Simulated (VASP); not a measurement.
A run of VASP 6.6.1:

Contents of INCAR:

```
PREC     = Accurate       # precision mode
ENCUT    = 520            # plane-wave cutoff, eV
EDIFF    = 1E-6           # SCF threshold, eV
ISMEAR   = -1             # smearing method
SIGMA    = 0.01           # smearing width, eV
LREAL    = Auto         
LASPH    = T              # aspherical terms in the spheres
NELM     = 120            # most SCF steps
ALGO     = Normal         # electronic algorithm
ISIF     = 2              # what is computed and relaxed
LWAVE    = F              # write WAVECAR
LCHARG   = F              # write CHGCAR
GGA      = PE             # functional
NELECT   = 144.0        
NBANDS   = 94             # bands
GGA_COMPAT= F
```

File KPOINTS:

```
Automatic mesh
0
Gamma
  2 2 2
  0.5 0.5 0.5
```

POSCAR

```
B17N18
1.0
    7.4650312800      0.0000000000      0.0000000000
   -3.7325156400      6.4649067300      0.0000000000
    0.0000000000      0.0000000000      6.4954828800
B N
17 18
Direct
    0.1116012000      0.2120817200      0.2160813800
    0.2222260100      0.1157745700      0.8499808400
    0.1113539800      0.5514296600      0.2619461500
    0.2175219500      0.4450546400      0.7619361900
    0.1065935900      0.8860353300      0.1970560200
    0.2166825000      0.7796643100      0.7703122200
    0.5468489600      0.4403933200      0.6739011800
    0.5477270600      0.1148534000      0.7619160700
    0.4506837100      0.5511933100      0.3079132000
    0.4500772100      0.8927334200      0.2433050800
    0.5487366200      0.7767379200      0.7596056300
    0.7700801900      0.2127200200      0.2805054600
    0.8858279800      0.1138173300      0.7642619300
    0.7767589200      0.5561923300      0.3268666200
    0.8828983600      0.4458729300      0.7535766600
    0.7776946800      0.8850847200      0.2620430700
    0.8854520000      0.7771456700      0.7619691300
    0.1058061200      0.2246812500      0.7810851900
    0.1902173500      0.0939437200      0.1126495000
    0.1062889900      0.5562833800      0.7619293000
    0.2257621100      0.4370249700      0.2619924100
    0.1061182000      0.8879208800      0.7797359900
    0.2201160700      0.7738943000      0.2253301700
    0.4393001800      0.2232857800      0.7619009400
    0.5573285500      0.1055012000      0.2618067300
    0.4378936500      0.5567674000      0.7427893500
    0.5688327100      0.4725382300      0.4112601300
    0.4399710500      0.8895212700      0.7731173900
    0.5552306400      0.7707560500      0.2565469200
    0.7730518100      0.2225944200      0.7507044000
    0.8920476000      0.1075543800      0.2675001400
    0.7746671000      0.5564711800      0.7442048700
    0.8888861700      0.4426731100      0.2984821100
    0.7732391400      0.8893261000      0.7619440300
    0.8895702500      0.7732596600      0.2620378100
```

Potentials or basis: VASP PAW PBE potentials, release 64 (B, N).

Command:

```sh
$ cat potpaw_PBE.64/B/POTCAR potpaw_PBE.64/N/POTCAR > POTCAR
$ mpirun -np 1 vasp_std > vasp.out
```

Hardware: 1 thread of Oxide Virtual Turin-like Processor (shared host).

**Question.** How long does it take, and how much memory?

**Answer.** Wall time 16 min on 1 thread of Oxide Virtual Turin-like Processor (shared host), peak memory 0.46 GiB. Counts: scf iterations 16, k points 12.
